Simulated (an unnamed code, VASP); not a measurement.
Si4C11: VASP beside the unnamed code

File INCAR:

```
SYSTEM = Si4C11
ALGO = Normal
EDIFF = 1E-7
ENCUT = 520
GGA = PE
ISIF = 2
ISMEAR = 0
LASPH = .True.
LCHARG = .False.
LREAL = Auto
LWAVE = .False.
NBANDS = 43
NELM = 80
PREC = Accurate
SIGMA = 0.1
```

The input KPOINTS:

```
k-points
0
Gamma
  6 6 6
  0 0 0
```

Contents of POSCAR:

```
Si4C11
1.0
    5.3451600000      0.1325810000      0.0605330000
    0.1224900000      5.6212750000     -0.1160320000
    0.0599930000     -0.1205220000      5.5088380000
C Si
11 4
Direct
    0.9673150513      0.9249493438      0.6871874897
    0.2542394860      0.4543012131      0.3907369109
    0.6072371527      0.0908003348      0.1540719944
    0.6508199063      0.6744191256      0.8452074110
    0.8431875432      0.6862009687      0.6450586441
    0.3525910765      0.1105089960      0.0998794360
    0.9356622215      0.1436448174      0.6002350174
    0.7180696854      0.6027114102      0.4056933328
    0.4165444847      0.6407820054      0.7532155072
    0.4502589968      0.5749118817      0.4829331754
    0.1792991410      0.3004513454      0.1876252652
    0.0953794361      0.4248681340      0.6977137421
    0.1792342839      0.8611062731      0.9469851152
    0.7769721652      0.7928762599      0.1358350121
    0.8354166880      0.2774720675      0.3018752304
```

Input for the unnamed code:

```yaml
crystal:
  lattice:
    - [5.34516, 0.132581, 0.060533]
    - [0.12249, 5.621275, -0.116032]
    - [0.059993, -0.120522, 5.508838]
  atoms:
    - { symbol: C, position: [0.9673150513, 0.9249493438, 0.6871874897] }
    - { symbol: C, position: [0.254239486, 0.4543012131, 0.3907369109] }
    - { symbol: C, position: [0.6072371527, 0.0908003348, 0.1540719944] }
    - { symbol: C, position: [0.6508199063, 0.6744191256, 0.845207411] }
    - { symbol: C, position: [0.8431875432, 0.6862009687, 0.6450586441] }
    - { symbol: C, position: [0.3525910765, 0.110508996, 0.099879436] }
    - { symbol: C, position: [0.9356622215, 0.1436448174, 0.6002350174] }
    - { symbol: C, position: [0.7180696854, 0.6027114102, 0.4056933328] }
    - { symbol: C, position: [0.4165444847, 0.6407820054, 0.7532155072] }
    - { symbol: C, position: [0.4502589968, 0.5749118817, 0.4829331754] }
    - { symbol: C, position: [0.179299141, 0.3004513454, 0.1876252652] }
    - { symbol: Si, position: [0.0953794361, 0.424868134, 0.6977137421] }
    - { symbol: Si, position: [0.1792342839, 0.8611062731, 0.9469851152] }
    - { symbol: Si, position: [0.7769721652, 0.7928762599, 0.1358350121] }
    - { symbol: Si, position: [0.835416688, 0.2774720675, 0.3018752304] }
basis:
  ecutwfc: 420
kpoints:
  mp_grid: { grid: [6, 6, 6] }
hamiltonian:
  xc: pbe
scf:
  occupations: { method: gaussian, width: 0.1 }
  n_extra_bands: 8
output:
  forces: true
  stress: true
  eigenvalues: true
  populations: true
  dos:
    method: { smearing: { sigma: 0.1, scheme: gaussian } }
    projected: true
    de: 0.02
  write_density: true
  write_potential: true
  elf: true
  volumetric_format: npy
```

Alike in both runs: task single point; functional PBE; k mesh 6 × 6 × 6; occupations gaussian, width 0.1 eV; no spin polarisation.

|  | VASP | unnamed code |
| --- | --- | --- |
| version | VASP 6.6.1 | unnamed code |
| potentials or method | VASP PAW PBE potentials, release 64 (C, Si) | scalar-relativistic, plane waves, PAW |
| plane-wave cutoff (eV) | 520 | 420 |
| valence electrons in the cell | 60 | 60 |

The unnamed code gave:

| Property | Result |
| --- | --- |
| rms of the force components (eV/Å) | 0.021 |

Task: Estimate VASP's values.

Result: rms of the force components (eV/Å): 0.033.

Atom by atom the forces differ by 0.022 eV/Å (rms over components).

Run times:

- unnamed code: 117 s of wall time on 2 threads of an Intel Xeon at 2.5 GHz (Skylake/Cascade Lake), started by `dft run input.yaml --threads 2 --pin off --max-ram 5120MiB --backend cpu --events-out ev --progress --plain --runs-dir out`.

Each run was timed once on a host shared with other jobs, which can slow it. A time includes anything else that the run computed. The unnamed code was a development build. These times show the scale of the cost.
